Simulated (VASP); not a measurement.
Here is a VASP 6.6.1 calculation.

INCAR

```
PREC = Accurate
ENCUT = 520
EDIFF = 1E-7
ISMEAR = 0
SIGMA = 0.15
LREAL = F
LASPH = T
NELM = 80
ALGO = Fast
ISIF = 2
LWAVE = F
LCHARG = F
GGA = PS
NBANDS = 55
```

KPOINTS

```
Automatic mesh
0
Gamma
  6 6 12
```

Contents of POSCAR:

```
Zr3Si2
1.0
    7.0655778271      0.0000000000      0.0000000000
    0.0000000000      7.0655778271      0.0000000000
    0.0000000000      0.0000000000      3.6444907296
Zr Si
6 4
Direct
    0.1744786434      0.6744786434      0.5000000000
    0.8255213566      0.3255213566      0.5000000000
    0.3255213566      0.1744786434      0.5000000000
    0.6744786434      0.8255213566      0.5000000000
    0.0000000000      0.0000000000     -0.0041158014
    0.5000000000      0.5000000000      0.0041158014
    0.6223900186      0.1223900186      0.0000000000
    0.3776099814      0.8776099814      0.0000000000
    0.8776099814      0.6223900186      0.0000000000
    0.1223900186      0.3776099814      0.0000000000
```

Potentials or basis: VASP PAW PBE potentials, release 64 (Zr_sv, Si).

Command:

```bash
$ cat potpaw_PBE.64/Zr_sv/POTCAR potpaw_PBE.64/Si/POTCAR > POTCAR
$ mpirun -np 1 vasp_std > vasp.out
```

(1) Estimate the largest force.

(2) Estimate the band gap on the k mesh.

Answers

(1) 0.084 eV/Å.

(2) zero (bands 44 and 45 overlap by 1.25 eV).

Caveat: the cell differs from its parent crystal (atoms displaced along a vibrational mode); the PAW data sets were made with another functional, which shifts forces and pressure a little.

The PBEsol single point behind this (10 atoms in its input) needed 29 min of wall time on one MPI rank of Intel Xeon Platinum 8375C (Ice Lake). The host was shared, so the time is rough.
